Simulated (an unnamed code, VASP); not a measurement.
One calculation of Al, two programs

```
Al
1.0
     0.00000    1.99133    1.99133
     1.99133    0.00000    1.99133
     1.99133    1.99133    0.00000
Al
1
Cartesian
  0.0000 0.0000 0.0000
```

Alike in both runs: task single point; functional LDA; k mesh 35 × 35 × 35; no spin polarisation.

|  | VASP | unnamed code |
| --- | --- | --- |
| version | VASP 6.6.1 | unnamed code |
| potentials or method | VASP PAW LDA potentials, release 64 (Al) | plane-wave PAW, scalar-relativistic |
| plane-wave cutoff (eV) | 520 | 420 |
| occupations | methfessel-paxton of order 1, width 0.1 eV | cold, width 0.1 eV |
| valence electrons in the cell | 3 | 3 |

The unnamed code gave:

```
pressure (GPa) : 0.0
```

**Question.** What did VASP give for the same quantities?

**Answer.** Pressure (GPa): 0.1.

LDA's correlation is that of Perdew and Zunger in VASP and of Perdew and Wang (1992) in the unnamed code.

Time and hardware:

- unnamed code: 3.1 s of wall time on 2 threads of an Intel Xeon at 2.3 GHz, started by `dft run input.yaml --threads 2 --pin off --max-ram 4096MiB --backend cpu --events-out ev --progress --plain --runs-dir out`.

Each time is that of a single run on a host shared with other jobs, which can slow it. A run may also have computed things that aren't shown. The unnamed code was a development build.
